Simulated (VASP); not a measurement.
A run of VASP 6.6.1 is set up as follows.

Contents of INCAR:

```
SYSTEM = TaN
ALGO = Normal ; EDIFF = 1E-6
ENCUT = 520 ; GGA = PS
ISIF = 2 ; ISMEAR = 0
LASPH = .True. ; LCHARG = .False.
LREAL = .False. ; LWAVE = .False.
NBANDS = 24 ; NELM = 60
PREC = Accurate ; SIGMA = 0.15
```

KPOINTS

```
k-points
0
Gamma
  15 15 8
  0 0 0
```

The input POSCAR:

```
TaN
1.0
    2.7736134188      0.0000000000      0.0000000000
   -1.3868067094      2.4020196810      0.0000000000
    0.0000000000      0.0000000000      5.8600190937
Ta N
2 2
Direct
   -0.0491488825      0.0000000000      0.0000000000
    0.0491488825      0.0000000000      0.5000000000
    0.3333333333      0.6666666667      0.2500000000
    0.6666666667      0.3333333333      0.7500000000
```

Potentials or basis: VASP PAW PBE potentials, release 64 (Ta_pv, N).

Command:

```sh
$ cat potpaw_PBE.64/Ta_pv/POTCAR potpaw_PBE.64/N/POTCAR > POTCAR
$ mpirun -np 1 vasp_std > vasp.out
```

(1) Predict the pressure.

(2) Predict the largest force.

(3) What does it give for the band gap on the k mesh?

Results:

(1) 38.2 GPa.

(2) 2.423 eV/Å.

(3) zero (bands 16 and 17 overlap by 1.02 eV).

Caveat: the cell differs from its parent crystal (atoms displaced along a vibrational mode, the cell strained); the stress differs along the axes, from 24 to 46 GPa; the PAW data sets were made with another functional, which shifts forces and pressure a little; spin-orbit coupling is left out, which moves the levels of the heavy elements.

Cost: the PBEsol single point behind this (4 atoms in its input) took 2.4 min of wall time on one MPI rank of Intel Xeon Platinum 8488C (Sapphire Rapids). The host was shared with other jobs.
